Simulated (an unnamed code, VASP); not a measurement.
## BN in VASP and in the unnamed code

INCAR

```
ALGO = Normal
EDIFF = 1E-7
ENCUT = 520
ISIF = 2
ISMEAR = 0
LASPH = True
LCHARG = False
LREAL = False
LWAVE = False
NBANDS = 11
NELM = 80
PREC = Accurate
SIGMA = 0.05
```

The input KPOINTS:

```
k-points
0
Gamma
  12 12 12
```

File POSCAR:

```
BN
1.0
    0.0000000000      1.7899977716      1.7899977716
    1.7899977716      0.0000000000      1.7899977716
    1.7899977716      1.7899977716      0.0000000000
B N
1 1
Direct
    0.0000000000      0.0000000000      0.0000000000
    0.7500000000      0.7500000000      0.7500000000
```

Input for the unnamed code:

```yaml
crystal:
  lattice:
    - [0.0, 1.7899977716, 1.7899977716]
    - [1.7899977716, 0.0, 1.7899977716]
    - [1.7899977716, 1.7899977716, 0.0]
  atoms:
    - { symbol: B, position: [0.0, 0.0, 0.0] }
    - { symbol: "N", position: [0.75, 0.75, 0.75] }
basis:
  ecutwfc: 520.0
kpoints:
  mp_grid: { grid: [12, 12, 12] }
hamiltonian:
  xc: lda
  pseudopotentials: { kind: paw, paw: { folder: soft_1 } }
scf:
  occupations: { method: gaussian, width: 0.05 }
output:
  forces: true
  stress: true
  eigenvalues: true
  write_density: true
  write_potential: true
  elf: true
  volumetric_format: npy
```

Alike in both runs: task single point; functional LDA; k mesh 12 × 12 × 12; occupations gaussian, width 0.05 eV; no spin polarisation.

```csv
,VASP,unnamed code
version,VASP 6.6.1,unnamed code
potentials or method,"VASP PAW LDA potentials, release 64 (B, N), cutoff 520 eV","scalar-relativistic, plane waves, PAW"
valence electrons in the cell,8,8
```

|  | VASP | unnamed code | unnamed code less VASP |
| --- | --- | --- | --- |
| gap on the k mesh at the Fermi level (eV) | 4.38 | 4.39 | +0.012 |
| least direct gap on the mesh (eV) | 8.82 | 8.83 | +0.008 |
| pressure (GPa) | 1.2 | 0.0 | -1.18 |

LDA's correlation is that of Perdew and Zunger in VASP and of Perdew and Wang (1992) in the unnamed code.

Run times:

|  | VASP | unnamed code |
| --- | --- | --- |
| wall time | not given | 3 s |
| run on | 1 core | 1 thread |
| processor | Intel Xeon 8259CL | Arm Neoverse N1 |
| launch command | `mpirun -np 1 vasp_std > vasp.out` | `dft run input.yaml --threads 1 --pin off --max-ram 2048MiB --backend cpu --events-out ev --progress --plain --runs-dir out` |

Each time is that of a single run on a shared host, so it is rough. A time includes anything else that the run computed. The unnamed code was a development build.
